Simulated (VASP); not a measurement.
# Ti (P6_3/mmc) in VASP: single point with PBEsol+D4

Aim: the single point of Ti with PBEsol+D4.

Program: VASP 6.6.1. These are calculated values, not measurements. Logs are shortened: lines on timing, memory, paths and dates and some standing lists are left out, and cuts for length are marked.

**1. The cell of the first run**

Symmetry: P6_3/mmc, No. 194, hexagonal system. The conventional cell has a = 3.038 Å, b = 3.038 Å, c = 4.686 Å, α = 90.00°, β = 90.00°, γ = 120.00°. Ti (site symmetry -6m2) has 12 Ti at 2.93 to 3.04 Å within 3.9 Å.

**2. Single point, PBEsol+D4**

The input, INCAR:

```
SYSTEM = Ti
PREC = Accurate
ENCUT = 500
EDIFF = 1E-6
ISMEAR = 0
SIGMA = 0.15
LREAL = .False.
LASPH = .True.
NELM = 120
ALGO = Normal
ISIF = 2
LWAVE = .False.
LCHARG = .True.
GGA = PS
IVDW = 13
LELF = .True.
LVHAR = .True.
NBANDS = 19
GGA_COMPAT = .False.
```

The input, KPOINTS:

```
regular mesh
0
Gamma
  18 18 10
  0 0 0
```

The input, POSCAR:

```
Ti
1.0
    3.0384977962      0.0000000000      0.0000000000
   -1.5192488981      2.6314162809      0.0000000000
    0.0000000000      0.0000000000      4.6860000000
Ti
2
Direct
    0.3333333333      0.6666666667      0.2500000000
    0.6666666667      0.3333333333      0.7500000000
```

Potentials or basis: VASP PAW PBE potentials, release 64 (Ti_sv).

The run is started by

```sh
$ cat potpaw_PBE.64/Ti_sv/POTCAR > POTCAR
$ mpirun -np 1 vasp_std > vasp.out
```

OUTCAR:

```text
SYSTEM = Ti
   PREC = Accurate
   ENCUT = 500
   EDIFF = 1E-6
   ISMEAR = 0
   LREAL = .False.
   LASPH = .True.
   NELM = 120
   ISIF = 2
   GGA = PS
   IVDW = 13

 ion  position               nearest neighbor table
   1  0.333  0.667  0.250-
   2  0.667  0.333  0.750-

  LATTYP: Found a hexagonal cell.
 ALAT       =     3.0384977962
 C/A-ratio  =     1.5422094450

  Lattice vectors:

 A1 = (   3.0384977962,   0.0000000000,   0.0000000000)
 A2 = (  -1.5192488981,   2.6314162809,   0.0000000000)
 A3 = (   0.0000000000,   0.0000000000,   4.6860000000)

Analysis of symmetry for initial positions (statically):
=====================================================================
 Subroutine PRICEL returns:
 Original cell was already a primitive cell.

 Routine SETGRP: Setting up the symmetry group for a
 hexagonal supercell.

 Subroutine GETGRP returns: Found 24 space group operations
 (whereof 12 operations were pure point group operations)
 out of a pool of 24 trial point group operations.

The static configuration has the point symmetry D_3d.
 The point group associated with its full space group is D_6h.

Analysis of symmetry for dynamics (positions and initial velocities):
=====================================================================
 Subroutine PRICEL returns:
 Original cell was already a primitive cell.

 Routine SETGRP: Setting up the symmetry group for a
 hexagonal supercell.

 Subroutine GETGRP returns: Found 24 space group operations
 (whereof 12 operations were pure point group operations)
 out of a pool of 24 trial point group operations.

The dynamic configuration has the point symmetry D_3d.
 The point group associated with its full space group is D_6h.

 Subroutine INISYM returns: Found 24 space group operations
 (whereof 12 operations are pure point group operations),
 and found     1 'primitive' translations

----------------------------------------------------------------------------------------

                                     Primitive cell

  volume of cell :      37.4672

  direct lattice vectors                    reciprocal lattice vectors
     3.038497796  0.000000000  0.000000000     0.329109997  0.190011745  0.000000000
    -1.519248898  2.631416281  0.000000000     0.000000000  0.380023490  0.000000000
     0.000000000  0.000000000  4.686000000     0.000000000  0.000000000  0.213401622

  length of vectors
     3.038497796  3.038497796  4.686000000     0.380023490  0.380023490  0.213401622

  position of ions in fractional coordinates (direct lattice)
     0.333333333  0.666666667  0.250000000
     0.666666667  0.333333333  0.750000000

  ion indices of the primitive-cell ions
   primitive index   ion index
                 1           1
                 2           2

----------------------------------------------------------------------------------------

 KPOINTS: regular mesh

Automatic generation of k-mesh.
 Grid dimensions read from file:
 generate k-points for:   18   18   10

 Generating k-lattice:

  Cartesian coordinates                     Fractional coordinates (reciprocal lattice)
     0.018283889  0.010556208  0.000000000     0.055555556  0.000000000  0.000000000
     0.000000000  0.021112416  0.000000000     0.000000000  0.055555556  0.000000000
     0.000000000  0.000000000  0.021340162     0.000000000  0.000000000  0.100000000

  Length of vectors
     0.021112416  0.021112416  0.021340162

  Shift w.r.t. Gamma in fractional coordinates (k-lattice)
     0.000000000  0.000000000  0.000000000

 Subroutine IBZKPT returns following result:
 ===========================================

 Found    222 irreducible k-points:

 Following reciprocal coordinates:
            Coordinates               Weight
  0.000000  0.000000  0.000000      1.000000
  0.055556 -0.000000  0.000000      6.000000
  0.111111 -0.000000  0.000000      6.000000
  0.166667 -0.000000  0.000000      6.000000
  0.222222 -0.000000  0.000000      6.000000
  0.277778 -0.000000  0.000000      6.000000
[... 16 lines left out ...]
  0.333333  0.111111  0.000000     12.000000
  0.388889  0.111111  0.000000     12.000000
 [... further k-points ...]
   k-points           NKPTS =    222   k-points in BZ     NKDIM =    222   number of bands    NBANDS=     19
   number of dos      NEDOS =    301   number of ions     NIONS =      2
   total plane-waves  NPLWV =  20736
   dimension x,y,z NGX =    24 NGY =   24 NGZ =   36
   dimension x,y,z NGXF=    48 NGYF=   48 NGZF=   72
   ions per type =               2
   NGX,Y,Z   is equivalent  to a cutoff of  13.13, 13.13, 12.77 a.u.
   NGXF,Y,Z  is equivalent  to a cutoff of  26.26, 26.26, 25.54 a.u.
 SYSTEM =  Ti
   PREC   = accura    normal or accurate (medium, high low for compatibility)
   ISTART =      0    job   : 0-new  1-cont  2-samecut
   ICHARG =      2    charge: 1-file 2-atom 10-const
   ISPIN  =      1    spin polarized calculation?
   LNONCOLLINEAR =      F non collinear calculations
   LSORBIT =      F    spin-orbit coupling
   LASPH  =      T    aspherical Exc in radial PAW
   ENCUT  =  500.0 eV  36.75 Ry    6.06 a.u.   5.54  5.54  8.54*2*pi/ulx,y,z
   NELM   =    120;   NELMIN=  2; NELMDL= -5     # of ELM steps
   EDIFF  = 0.1E-05   stopping-criterion for ELM
   LREAL  =      F    real-space projection
   EDIFFG = 0.1E-04   stopping-criterion for IOM
   NSW    =      0    number of steps for IOM
   IBRION =     -1    ionic relax: 0-MD 1-quasi-New 2-CG
   NFREE  =      0    steps in history (QN), initial steepest desc. (CG)
   ISIF   =      2    stress and relaxation
   ISYM   =      2    0-nonsym 1-usesym 2-fastsym
   POTIM  = 0.5000    time-step for ionic-motion
   TEBEG  =    0.0;   TEEND  =   0.0 temperature during run
   PSTRESS=    0.0 pullay stress
   NELECT =      24.0000    total number of electrons
   NUPDOWN=      -1.0000    fix difference up-down
   EMIN   =  10.00;   EMAX   =-10.00  energy-range for DOS
   EFERMI =   0.00;   METHOD = LEGACY
   ISMEAR =     0;   SIGMA  =   0.15  broadening in eV -4-tet -1-fermi 0-gaus
   EFERMI_NEDOS =   21; number of points for ismear=-14 and -15
   IALGO  =     38    algorithm
   IMIX   =      4    mixing-type and parameters
     AMIX     =   0.40;   BMIX     =  1.00
     AMIX_MAG =   1.60;   BMIX_MAG =  1.00
  volume/ion in A,a.u.               =      18.73       126.42
  Fermi-wavevector in a.u.,A,eV,Ry     =   1.411221  2.666821 27.096606  1.991544
  Thomas-Fermi vector in A             =   2.533094
   LORBIT       =      0    0 simple, 1 ext, 2 COOP (PROOUT), +10 PAW based schemes
   GGA     = PS    functional components
   LHFCALC =     F    Hartree Fock is set to
   AEXX    =    0.0000 exact exchange contribution
   IVDW    =    13    specifies the selected vdW correction
   LEPSILON=     F    determine dielectric tensor
   LRPA    =     F    only Hartree local field effects (RPA)
 non-spin polarized calculation
 Gauss-broadening in eV      SIGMA  =   0.15
  energy-cutoff  :      500.00
  volume of cell :       37.47
 maximum number of plane-waves:      1002
 NGX is ok and might be reduce to    24

 number of electron      23.9999995 magnetization

 Free energy of the ion-electron system (eV)
  ---------------------------------------------------
  ext. energy  EPLUGINS =         0.00000000
  ---------------------------------------------------
  free energy    TOTEN  =       -16.53215494 eV

  energy without entropy =      -16.50642788  energy(sigma->0) =      -16.51929141

 E-fermi :   7.4386     XC(G=0): -11.2769

 val. band max:        7.4365448530   @ k =   0.1667  -0.0000   0.1000
 cond. band min:       7.4389210010   @ k =   0.3333   0.2222   0.3000
 fundamental gap:      0.0023761480
 Fermi energy:         7.4386050318

 k-point     1 :       0.0000    0.0000    0.0000
  band No.  band energies     occupation
      1     -49.3294      2.00000
      2     -49.2165      2.00000
      3     -25.9594      2.00000
      4     -25.4421      2.00000
      5     -25.4421      2.00000
      6     -25.3674      2.00000
[... 11 lines left out ...]
     18       8.8000      0.00000
     19      10.3025      0.00000

 k-point     2 :       0.0556   -0.0000    0.0000
  band No.  band energies     occupation
      1     -49.3272      2.00000
      2     -49.2158      2.00000
      3     -25.9540      2.00000
      4     -25.4521      2.00000
      5     -25.4457      2.00000
      6     -25.3701      2.00000
[... 11 lines left out ...]
     18       8.7561      0.00000
     19      10.3278      0.00000

 k-point     3 :       0.1111   -0.0000    0.0000
  band No.  band energies     occupation
      1     -49.3208      2.00000
      2     -49.2140      2.00000
      3     -25.9381      2.00000
      4     -25.4810      2.00000
      5     -25.4559      2.00000
      6     -25.3897      2.00000
[... 11 lines left out ...]
     18       8.8082      0.00000
     19      10.3922      0.00000

 k-point     4 :       0.1667   -0.0000    0.0000
  band No.  band energies     occupation
      1     -49.3108      2.00000
      2     -49.2114      2.00000
      3     -25.9126      2.00000
      4     -25.5255      2.00000
      5     -25.4711      2.00000
      6     -25.4352      2.00000
[... 11 lines left out ...]
     18       9.0291      0.00000
     19      10.4729      0.00000

 k-point     5 :       0.2222   -0.0000    0.0000
  band No.  band energies     occupation
      1     -49.2982      2.00000
      2     -49.2085      2.00000
      3     -25.8793      2.00000
      4     -25.5807      2.00000
      5     -25.4898      2.00000
      6     -25.4892      2.00000
[... 11 lines left out ...]
     18       9.3144      0.00000
     19      10.5516      0.00000
[... 334 lines left out ...]
      2     -49.2056      2.00000
      3     -25.8275      2.00000
      4     -25.6367      2.00000
      5     -25.5858      2.00000
      6     -25.4961      2.00000
[... 11 lines left out ...]
     18       9.9441      0.00000
     19      10.5882      0.00000

 k-point    22 :       0.2778    0.1111    0.0000
  band No.  band energies     occupation
      1     -49.2658      2.00000
      2     -49.2048      2.00000
      3     -25.7865      2.00000
      4     -25.6895      2.00000
      5     -25.6181      2.00000
      6     -25.5257      2.00000
[... 11 lines left out ...]
     18      10.3473      0.00000
     19      10.6258      0.00000

 k-point    23 :       0.3333    0.1111    0.0000
  band No.  band energies     occupation
      1     -49.2533      2.00000
      2     -49.2053      2.00000
      3     -25.7465      2.00000
      4     -25.7330      2.00000
      5     -25.6436      2.00000
      6     -25.5499      2.00000
[... 11 lines left out ...]
     18      10.6520      0.00000
     19      10.7699      0.00000

 k-point    24 :       0.3889    0.1111    0.0000
  band No.  band energies     occupation
      1     -49.2440      2.00000
      2     -49.2069      2.00000
      3     -25.7613      2.00000
      4     -25.7141      2.00000
      5     -25.6602      2.00000
      6     -25.5656      2.00000
[... 11 lines left out ...]
     18      10.6672      0.00000
     19      11.2063      0.00000

 [... further k-points ...]

------------------------ aborting loop because EDIFF is reached ----------------------------------------

  DFT-D4 for vdW energy calculation

  Edisp (eV):   -0.21828

  FORCE on cell =-STRESS in cart. coord.  units (eV):
  Direction    XX          YY          ZZ          XY          YZ          ZX
  --------------------------------------------------------------------------------------
  -------------------------------------------------------------------------------------
  Total      -2.97237    -2.97237    -2.48028     0.00000     0.00000     0.00000
  in kB    -127.10492  -127.10492  -106.06232     0.00000     0.00000     0.00000
  external pressure =     -120.09 kB  Pullay stress =        0.00 kB

 VOLUME and BASIS-vectors are now :
 -----------------------------------------------------------------------------
  energy-cutoff  :      500.00
  volume of cell :       37.47
      direct lattice vectors                 reciprocal lattice vectors
     3.038497796  0.000000000  0.000000000     0.329109997  0.190011745  0.000000000
    -1.519248898  2.631416281  0.000000000     0.000000000  0.380023490  0.000000000
     0.000000000  0.000000000  4.686000000     0.000000000  0.000000000  0.213401622

 POSITION                                       TOTAL-FORCE (eV/Angst)
 -----------------------------------------------------------------------------------
     -0.00000      1.75428      1.17150        -0.000000     -0.000000      0.000000
      1.51925      0.87714      3.51450         0.000000      0.000000      0.000000
 -----------------------------------------------------------------------------------
    total drift:                                0.000000     -0.000000      0.000000

  FREE ENERGIE OF THE ION-ELECTRON SYSTEM (eV)
  ---------------------------------------------------
  free  energy   TOTEN  =       -16.7504302221 eV

  energy  without entropy=      -16.7247031643  energy(sigma->0) =      -16.73756669
```

It took 89 s on 1 thread of Intel Xeon (Emerald Rapids), shared host; peak memory 0.25 GiB.

What came out:

| Property | Result |
| --- | --- |
| Free energy | -16.7504 eV |
| Pressure | -12.0 GPa |
| Band gap on the k mesh | zero (bands 12 and 13 overlap by 1.01 eV) |
| Dispersion energy per atom | -0.109 eV |

Caveat: the cell stands under tension; the PAW data sets were made with another functional, which shifts forces and pressure a little.
